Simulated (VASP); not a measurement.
Write the native input for VASP 6.6.1 that does the following.

```
Task                   : single point
Functional             : LDA
Potentials or basis    : VASP PAW LDA potentials, release 64 (Os, Ga_d)
Cutoff                 : 520 eV
k mesh                 : 4 × 4 × 3
Occupations            : fermi-dirac, width 0.05 eV
Spin                   : no spin polarisation
Dipole correction      : no
Further INCAR settings : ALGO = Normal; EDIFF = 1e-06; NBANDS = 38
```

The structure of GaOs2 lies in POSCAR:

```
GaOs2
1.0
    2.2483237900      3.8942069900      0.0000000000
   -2.2483237900      3.8942069900      0.0000000000
    0.0000000000      0.0000000000      5.4837173700
Os Ga
4 2
Direct
    0.3370781114      0.3317479183      0.7488243326
    0.6678558675      0.6642687507      0.2453264655
   -0.0022904026      0.0014483827      0.0020418631
   -0.0038362846      0.0018297143      0.5051804849
    0.3388060710      0.3331058244      0.2501383473
    0.6640749351      0.6691916358      0.7461150391
```

The input as run:

INCAR

```
PREC = Accurate ; ENCUT = 520
EDIFF = 1E-6 ; ISMEAR = -1
SIGMA = 0.05 ; LREAL = F
LASPH = T ; NELM = 100
ALGO = Normal ; ISIF = 2
LWAVE = F ; LCHARG = F
GGA = CA ; NBANDS = 38
```

KPOINTS

```
regular mesh
0
Gamma
  4 4 3
```

Potentials or basis: VASP PAW LDA potentials, release 64 (Os, Ga_d).

Launch:

```console
$ cat potpaw_LDA.64/Os/POTCAR potpaw_LDA.64/Ga_d/POTCAR > POTCAR
$ mpirun -np 1 vasp_std > vasp.out
```

Results of the run:

The pressure is -30.8 GPa, the largest force is 0.248 eV/Å and the band gap on the k mesh is zero (band 29 reaches 7.24 eV, above the bottom of band 30 at 6.82 eV).

Caveat: the k points lie up to 0.40 Å⁻¹ apart; spin-orbit coupling is left out, which moves the levels of the heavy elements.

Wall time 52 s on 1 thread of Intel(R) Xeon(R) 6975P-C (Granite Rapids) (shared host), peak memory 0.23 GiB.
